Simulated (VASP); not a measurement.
# TlNC in VASP: single point with PBE

Aim: the single point of TlNC with PBE.

All numbers are computed with VASP 6.6.1; they aren't measurements. Logs are shortened: lines on timing, memory, paths and dates and some standing lists are left out, and cuts for length are marked.

## 1. The cell of the first run

The cell holds a molecule in a box, 3 atoms: a = 9.000 Å, b = 9.000 Å, c = 12.500 Å, α = 90.00°, β = 90.00°, γ = 90.00°.

## 2. Single point, PBE

The input, INCAR:

```
SYSTEM = TlCN
  ALGO = Normal
  EDIFF = 1E-6
  ENCUT = 1000
  GGA = PE
  GGA_COMPAT = .False.
  ISIF = 2
  ISMEAR = 0
  LASPH = .True.
  LCHARG = .True.
  LELF = .True.
  LREAL = .False.
  LVHAR = .True.
  LWAVE = .False.
  NBANDS = 18
  NELM = 120
  NELMDL = -8
  PREC = Accurate
  SIGMA = 0.01
```

The input, KPOINTS:

```
k-points
0
Gamma
  1 1 1
  0 0 0
```

The input, POSCAR:

```
TlCN
1.0
    9.0000000000      0.0000000000      0.0000000000
    0.0000000000      9.0000000000      0.0000000000
    0.0000000000      0.0000000000     12.5000000000
Tl N C
1 1 1
Direct
    0.5000000000      0.5000000000      0.3600000000
    0.5000000000      0.5000000000      0.5442240000
    0.5000000000      0.5000000000      0.6398048000
```

Potentials or basis: VASP PAW PBE potentials, release 64 (Tl_d, N_h, C_h).

Command:

```bash
$ cat potpaw_PBE.64/Tl_d/POTCAR potpaw_PBE.64/N_h/POTCAR potpaw_PBE.64/C_h/POTCAR > POTCAR
$ mpirun -np 1 vasp_gam > vasp.out
```

OUTCAR:

```text
SYSTEM = TlCN
   EDIFF = 1E-6
   ENCUT = 1000
   GGA = PE
   ISIF = 2
   ISMEAR = 0
   LASPH = .True.
   LREAL = .False.
   NELM = 120
   NELMDL = -8
   PREC = Accurate

 ion  position               nearest neighbor table
   1  0.500  0.500  0.360-   2 2.30
   2  0.500  0.500  0.544-   3 1.19   1 2.30
   3  0.500  0.500  0.640-   2 1.19

  LATTYP: Found a simple tetragonal cell.
 ALAT       =     9.0000000000
 C/A-ratio  =     1.3888888889

  Lattice vectors:

 A1 = (   9.0000000000,   0.0000000000,   0.0000000000)
 A2 = (   0.0000000000,   9.0000000000,   0.0000000000)
 A3 = (   0.0000000000,   0.0000000000,  12.5000000000)

Analysis of symmetry for initial positions (statically):
=====================================================================
 Subroutine PRICEL returns:
 Original cell was already a primitive cell.

 Routine SETGRP: Setting up the symmetry group for a
 simple tetragonal supercell.

 Subroutine GETGRP returns: Found  8 space group operations
 (whereof  8 operations were pure point group operations)
 out of a pool of 16 trial point group operations.

The static configuration has the point symmetry C_4v.

Analysis of symmetry for dynamics (positions and initial velocities):
=====================================================================
 Subroutine PRICEL returns:
 Original cell was already a primitive cell.

 Routine SETGRP: Setting up the symmetry group for a
 simple tetragonal supercell.

 Subroutine GETGRP returns: Found  8 space group operations
 (whereof  8 operations were pure point group operations)
 out of a pool of 16 trial point group operations.

The dynamic configuration has the point symmetry C_4v.

 Subroutine INISYM returns: Found  8 space group operations
 (whereof  8 operations are pure point group operations),
 and found     1 'primitive' translations

----------------------------------------------------------------------------------------

                                     Primitive cell

  volume of cell :    1012.5000

  direct lattice vectors                    reciprocal lattice vectors
     9.000000000  0.000000000  0.000000000     0.111111111  0.000000000  0.000000000
     0.000000000  9.000000000  0.000000000     0.000000000  0.111111111  0.000000000
     0.000000000  0.000000000 12.500000000     0.000000000  0.000000000  0.080000000

  length of vectors
     9.000000000  9.000000000 12.500000000     0.111111111  0.111111111  0.080000000

  position of ions in fractional coordinates (direct lattice)
     0.500000000  0.500000000  0.360000000
     0.500000000  0.500000000  0.544224000
     0.500000000  0.500000000  0.639804800

  ion indices of the primitive-cell ions
   primitive index   ion index
                 1           1
                 2           2
                 3           3

----------------------------------------------------------------------------------------

 KPOINTS: k-points

Automatic generation of k-mesh.
 Grid dimensions read from file:
 generate k-points for:    1    1    1

 Generating k-lattice:

  Cartesian coordinates                     Fractional coordinates (reciprocal lattice)
     0.111111111  0.000000000  0.000000000     1.000000000  0.000000000  0.000000000
     0.000000000  0.111111111  0.000000000     0.000000000  1.000000000  0.000000000
     0.000000000  0.000000000  0.080000000     0.000000000  0.000000000  1.000000000

  Length of vectors
     0.111111111  0.111111111  0.080000000

  Shift w.r.t. Gamma in fractional coordinates (k-lattice)
     0.000000000  0.000000000  0.000000000

 Subroutine IBZKPT returns following result:
 ===========================================

 Found      1 irreducible k-points:

 Following reciprocal coordinates:
            Coordinates               Weight
  0.000000  0.000000  0.000000      1.000000
   k-points           NKPTS =      1   k-points in BZ     NKDIM =      1   number of bands    NBANDS=     18
   number of dos      NEDOS =    301   number of ions     NIONS =      3
   total plane-waves  NPLWV = ******
   dimension x,y,z NGX =    96 NGY =   96 NGZ =  140
   dimension x,y,z NGXF=   192 NGYF=  192 NGZF=  280
   ions per type =               1   1   1
   NGX,Y,Z   is equivalent  to a cutoff of  17.73, 17.73, 18.62 a.u.
   NGXF,Y,Z  is equivalent  to a cutoff of  35.47, 35.47, 37.24 a.u.
 SYSTEM =  TlCN
   PREC   = accura    normal or accurate (medium, high low for compatibility)
   ISTART =      0    job   : 0-new  1-cont  2-samecut
   ICHARG =      2    charge: 1-file 2-atom 10-const
   ISPIN  =      1    spin polarized calculation?
   LNONCOLLINEAR =      F non collinear calculations
   LSORBIT =      F    spin-orbit coupling
   LASPH  =      T    aspherical Exc in radial PAW
   ENCUT  = 1000.0 eV  73.50 Ry    8.57 a.u.  23.21 23.21 32.23*2*pi/ulx,y,z
   NELM   =    120;   NELMIN=  2; NELMDL= -8     # of ELM steps
   EDIFF  = 0.1E-05   stopping-criterion for ELM
   LREAL  =      F    real-space projection
   EDIFFG = 0.1E-04   stopping-criterion for IOM
   NSW    =      0    number of steps for IOM
   IBRION =     -1    ionic relax: 0-MD 1-quasi-New 2-CG
   NFREE  =      0    steps in history (QN), initial steepest desc. (CG)
   ISIF   =      2    stress and relaxation
   ISYM   =      2    0-nonsym 1-usesym 2-fastsym
   POTIM  = 0.5000    time-step for ionic-motion
   TEBEG  =    0.0;   TEEND  =   0.0 temperature during run
   PSTRESS=    0.0 pullay stress
   NELECT =      22.0000    total number of electrons
   NUPDOWN=      -1.0000    fix difference up-down
   EMIN   =  10.00;   EMAX   =-10.00  energy-range for DOS
   EFERMI =   0.00;   METHOD = LEGACY
   ISMEAR =     0;   SIGMA  =   0.01  broadening in eV -4-tet -1-fermi 0-gaus
   EFERMI_NEDOS =   21; number of points for ismear=-14 and -15
   IALGO  =     38    algorithm
   IMIX   =      4    mixing-type and parameters
     AMIX     =   0.40;   BMIX     =  1.00
     AMIX_MAG =   1.60;   BMIX_MAG =  1.00
  volume/ion in A,a.u.               =     337.50      2277.56
  Fermi-wavevector in a.u.,A,eV,Ry     =   0.456826  0.863276  2.839398  0.208690
  Thomas-Fermi vector in A             =   1.441217
   LORBIT       =      0    0 simple, 1 ext, 2 COOP (PROOUT), +10 PAW based schemes
   GGA     = PE    functional components
   LHFCALC =     F    Hartree Fock is set to
   AEXX    =    0.0000 exact exchange contribution
   IVDW    =     0    specifies the selected vdW correction
   LEPSILON=     F    determine dielectric tensor
   LRPA    =     F    only Hartree local field effects (RPA)
 non-spin polarized calculation
 Gauss-broadening in eV      SIGMA  =   0.01
  energy-cutoff  :     1000.00
  volume of cell :     1012.50
 maximum number of plane-waves:     36335
 NGX is ok and might be reduce to    96
   NGX = 47   NGY = 47   NGZ = 65

 number of electron      22.0000000 magnetization

 Free energy of the ion-electron system (eV)
  ---------------------------------------------------
  ext. energy  EPLUGINS =         0.00000000
  ---------------------------------------------------
  free energy    TOTEN  =       -17.47441901 eV

  energy without entropy =      -17.47441901  energy(sigma->0) =      -17.47441901

 E-fermi :  -5.2680     XC(G=0):  -1.2743

 val. band max:       -5.3834626250   @ k =   0.0000   0.0000   0.0000
 cond. band min:      -2.4243999762   @ k =   0.0000   0.0000   0.0000
 fundamental gap:      2.9590626488
 Fermi energy:        -5.2679664568

 k-point     1 :       0.0000    0.0000    0.0000
  band No.  band energies     occupation
      1     -20.7097      2.00000
      2     -16.0874      2.00000
      3     -16.0874      2.00000
      4     -15.9593      2.00000
      5     -15.8728      2.00000
      6     -15.8728      2.00000
[... 10 lines left out ...]
     17       1.0508      0.00000
     18       1.0558      0.00000

------------------------ aborting loop because EDIFF is reached ----------------------------------------

  FORCE on cell =-STRESS in cart. coord.  units (eV):
  Direction    XX          YY          ZZ          XY          YZ          ZX
  --------------------------------------------------------------------------------------
  -------------------------------------------------------------------------------------
  Total        0.0676275      0.0676275     -1.4548465      0.0000000      0.0000000     -0.0000000
  in kB        0.1070136      0.1070136     -2.3021452      0.0000000      0.0000000     -0.0000000
  external PRESSURE =      -0.6960393 kB  Pullay stress =       0.0000000 kB

 VOLUME and BASIS-vectors are now :
 -----------------------------------------------------------------------------
  energy-cutoff  :     1000.00
  volume of cell :     1012.50
      direct lattice vectors                 reciprocal lattice vectors
     9.000000000  0.000000000  0.000000000     0.111111111  0.000000000  0.000000000
     0.000000000  9.000000000  0.000000000     0.000000000  0.111111111  0.000000000
     0.000000000  0.000000000 12.500000000     0.000000000  0.000000000  0.080000000

 POSITION                                       TOTAL-FORCE (eV/Angst)
 -----------------------------------------------------------------------------------
      4.50000      4.50000      4.50000         0.000000      0.000000      0.045948
      4.50000      4.50000      6.80280        -0.000000     -0.000000      0.903701
      4.50000      4.50000      7.99756        -0.000000     -0.000000     -0.949649
 -----------------------------------------------------------------------------------
    total drift:                                0.000000      0.000000     -0.000076

  FREE ENERGIE OF THE ION-ELECTRON SYSTEM (eV)
  ---------------------------------------------------
  free  energy   TOTEN  =       -17.4744190095 eV

  energy  without entropy=      -17.4744190095  energy(sigma->0) =      -17.47441901
```

Wall time 5.1 min (1 thread of Intel Xeon Platinum 8488C (Sapphire Rapids), shared host); peak memory 1.8 GiB.

Results:

```yaml
Free_energy: -17.4744 eV
Largest_force: 0.950 eV/Å
Gap_between_the_frontier_levels: 2.96 eV
```

Forces on the atoms (eV/Å):
```
Tl   0.000  0.000  0.046
N    0.000  0.000  0.904
C    0.000  0.000 -0.950
```

Levels at points of the mesh, in eV from the valence-band top:
| k point | band 8 | band 9 | band 10 | band 11 | band 12 | band 13 | band 14 | band 15 |
| --- | --- | --- | --- | --- | --- | --- | --- | --- |
| (0.00, 0.00, 0.00) | -2.67 | -1.53 | -1.53 | 0.00 | 2.96 | 2.96 | 4.86 | 5.26 |

Caveat: spin-orbit coupling is left out, which moves the levels of the heavy elements.
